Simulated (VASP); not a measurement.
Input of a VASP 6.6.1 run:

INCAR

```
SYSTEM = Se
PREC = Accurate
ENCUT = 520
EDIFF = 1E-7
ISMEAR = 0
SIGMA = 0.03
LREAL = .False.
LASPH = .True.
NELM = 100
ALGO = Normal
ISIF = 2
LWAVE = .False.
LCHARG = .True.
GGA = PS
IVDW = 12
LELF = .True.
LVHAR = .True.
NBANDS = 16
```

KPOINTS

```
Automatic mesh
0
Gamma
  12 12 8
  0 0 0
```

The input POSCAR:

```
Se
1.0
    3.8854949922      0.0000000000      0.0000000000
   -1.9427474961      3.3649373695      0.0000000000
    0.0000000000      0.0000000000      5.1396971945
Se
3
Direct
    0.1967354469      0.0000000000      0.3333333333
    0.0000000000      0.1967354469      0.6666666667
    0.8032645531      0.8032645531      0.0000000000
```

Potentials or basis: VASP PAW PBE potentials, release 64 (Se).

Launch:

```bash
$ cat potpaw_PBE.64/Se/POTCAR > POTCAR
$ mpirun -np 1 vasp_std > vasp.out
```

Question: What does it give for the band gap on the k mesh?

Answer: Zero (bands 9 and 10 overlap by 0.05 eV).

Question: Predict the largest force.

Answer: 4.797 eV/Å.

Question: Estimate the dispersion energy per atom.

Answer: -0.337 eV.

Question: What does it give for the pressure?

Answer: 19.9 GPa.

Stress tensor (GPa, compression positive):
```
13.19  0.00  0.00
 0.00 13.19  0.00
 0.00  0.00 33.24
```

Caveat: the stress differs along the axes, from 13 to 33 GPa; the PAW data sets were made with another functional, which shifts forces and pressure a little.

Cost: the PBEsol+D3(BJ) single point behind this (3 atoms in its input) took 54 s of wall time on one MPI rank of Intel Xeon 6975P-C (Granite Rapids). The host was shared with other jobs, which can slow a run.
